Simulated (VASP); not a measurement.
BeTe, 4 atoms in the cell. The structure is orthorhombic, space group Imm2 (No. 44). The conventional cell has a = 3.984 Å, b = 4.054 Å, c = 5.733 Å, α = 90.00°, β = 90.00°, γ = 90.00°. Within 3.2 Å of Be (site symmetry mm2) lie 4 Te at 2.46 to 2.48 Å. Te (site symmetry mm2) has 4 Be at 2.46 to 2.48 Å within 3.2 Å. 

| Property | Result |
| --- | --- |
| Program | VASP 6.6.1 |
| Task | single point |
| Functional | PBE |
| Potentials or basis | VASP PAW PBE potentials, release 64 (Be, Te) |
| Cutoff | 600 eV |
| k mesh | 8 × 6 × 8 |
| Occupations | gaussian, width 0.02 eV |
| Spin | no spin polarisation |
| Dipole correction | no |
| Further INCAR settings | ALGO = Normal; EDIFF = 1e-06; NBANDS = 16 |

Potentials or basis: VASP PAW PBE potentials, release 64 (Be, Te).

The run is started by

```console
$ cat potpaw_PBE.64/Be/POTCAR potpaw_PBE.64/Te/POTCAR > POTCAR
$ mpirun -np 1 vasp_std > vasp.out
```

Hardware: 1 thread of Intel(R) Xeon(R) 6975P-C (Granite Rapids), with other jobs on the host.

Question: Estimate the wall time of this run.

Answer: Run time: 52 s on 1 thread of Intel(R) Xeon(R) 6975P-C (Granite Rapids), with other jobs on the host, peak memory 0.32 GiB. Counts: scf iterations 13, k points 100.
